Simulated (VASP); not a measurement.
**Sr: relaxation of cell and atoms with PBEsol**

Crystal: Sr.

```
Sr
1.0
     4.16769    0.00000    0.00000
    -2.08385    3.60933    0.00000
     0.00000    0.00000    6.83451
Sr
2
Direct
  0.33333 0.66667 0.25000
  0.66667 0.33333 0.75000
```

This isn't the form of Sr at room conditions, which is fcc.

```
Program                : VASP 6.6.1
Task                   : relaxation of cell and atoms
Functional             : PBEsol
Potentials or basis    : VASP PAW PBE potentials, release 64 (Sr_sv)
Cutoff                 : 600 eV
k mesh                 : 12 × 12 × 6
Occupations            : gaussian, width 0.1 eV
Spin                   : no spin polarisation
Target pressure        : 2 GPa
Dipole correction      : no
Further INCAR settings : ALGO = Fast; EDIFF = 1e-06; IBRION = 2; EDIFFG = -0.008; NSW = 70; ISIF = 3
```

```json
{
 "Relaxed volume": "45.73 Å³/atom",
 "Relaxed cell": "a = 4.004 Å, b = 4.004 Å, c = 6.587 Å, α = 90.00°, β = 90.00°, γ = 120.00°",
 "Space group after relaxing (to 0.1 Å)": "P6_3/mmc (No. 194)",
 "Energy change on relaxing (the run minimises the enthalpy)": "+37.4 meV/atom",
 "Ionic steps": "6",
 "Pressure after relaxing": "2.0 GPa",
 "Band gap on the k mesh": "zero (bands 10 and 11 overlap by 0.23 eV)"
}
```

Step by step:
| step | energy change (eV) | largest force (eV/Å) | pressure (GPa) | volume (Å³) |
| --- | --- | --- | --- | --- |
| 1 | 0.0000 | 0.0000 | 0.25 | 102.81 |
| 2 | 0.0408 | 0.0000 | 1.42 | 94.66 |
| 3 | 0.0716 | 0.0000 | 1.95 | 91.73 |
| 4 | 0.0747 | 0.0000 | 2.01 | 91.48 |
| 5 | 0.0747 | 0.0000 | 2.00 | 91.47 |
| 6 | 0.0748 | 0.0000 | 2.00 | 91.46 |

Final structure:
```cif
data_structure
_symmetry_space_group_name_H-M 'P 1'
_symmetry_Int_Tables_number 1
_cell_length_a 4.0043
_cell_length_b 4.0043
_cell_length_c 6.5867
_cell_angle_alpha 90.000
_cell_angle_beta 90.000
_cell_angle_gamma 120.000
_cell_volume 91.46
loop_
_atom_site_label
_atom_site_type_symbol
_atom_site_fract_x
_atom_site_fract_y
_atom_site_fract_z
_atom_site_occupancy
Sr1 Sr 0.33333 0.66667 0.25000 1
Sr2 Sr 0.66667 0.33333 0.75000 1
```

Levels at points of the mesh, in eV from the Fermi level:
```
           k point  band 6  band 7  band 8  band 9  band 10  band 11  band 12  band 13  band 14
(0.00, 0.00, 0.00)  -18.03  -18.03  -18.02   -3.92    -1.27     0.35     2.45     2.49     2.49
(0.50, 0.00, 0.00)  -18.16  -18.11  -18.08   -1.13    -0.50    -0.09     0.25     1.52     2.18
(0.00, 0.00, 0.50)  -18.05  -18.05  -18.05   -2.83    -2.83     1.33     1.33     2.49     2.49
(0.50, 0.00, 0.50)  -18.12  -18.12  -18.12   -0.94    -0.94     0.46     0.46     1.44     1.44
```

It took 4.9 min on 1 thread of Intel(R) Xeon(R) Platinum 8559C (Emerald Rapids), with other jobs on the host, peak memory 0.35 GiB.

Caveat: the cell is relaxed towards a set pressure, so the run minimises the enthalpy, not the energy; the PAW data sets were made with another functional, which shifts forces and pressure a little.
